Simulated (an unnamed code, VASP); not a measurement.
# Two plane-wave programs on NbAs2

```
CELL_PARAMETERS angstrom
4.68400 -1.70901 -0.00812
4.68400 1.70901 -0.00812
-3.84851 0.00000 6.83125
ATOMIC_POSITIONS crystal
Nb 0.82420 0.86110 0.30334
Nb 0.13890 0.17580 0.69666
As 0.12270 0.15892 0.02865
As 0.84108 0.87730 0.97135
As 0.57643 0.61331 0.39511
As 0.38669 0.42357 0.60489
```

Alike in both runs: functional r2SCAN; k mesh 6 × 6 × 4; occupations gaussian, width 0.1 eV; no spin polarisation.

The unnamed code relaxed the structure, and its values are those at the end. VASP's run is a single point on that final structure, the one shown.

|  | VASP | unnamed code |
| --- | --- | --- |
| version | VASP 6.6.1 | unnamed code |
| potentials or method | VASP PAW PBE potentials, release 64 (Nb_sv, As) | scalar-relativistic, plane waves, PAW |
| plane-wave cutoff (eV) | 550 | 500 |
| valence electrons in the cell | 46 | 86 |

|  | VASP | unnamed code | unnamed code less VASP |
| --- | --- | --- | --- |
| gap on the k mesh at the Fermi level (eV) | none | none | - |
| pressure (GPa) | 0.0 | 0.1 | +0.08 |
| rms of the force components (eV/Å) | 0.008 | 0.013 | +0.0051 |

VASP's potentials were made for PBE, not for r2SCAN. A gap of «none» marks a metal or a gap that the smearing closes. With one functional, cell and mesh, what is left measures potentials, basis and numerics. VASP's potentials hold 46 valence electrons a cell and the unnamed code's 86, so a difference there can come from the potentials and not from the codes.

Time and hardware:

- unnamed code: 6.4 min of wall time on 1 thread of an Arm Neoverse V2, started by `dft run input.yaml --threads 1 --pin off --max-ram 3072MiB --backend cpu --events-out ev --progress --plain --runs-dir out`.

Each run was timed once on a host shared with other jobs, which can slow it. The unnamed code's time covers its whole relaxation, of 6 steps. The unnamed code was a development build.
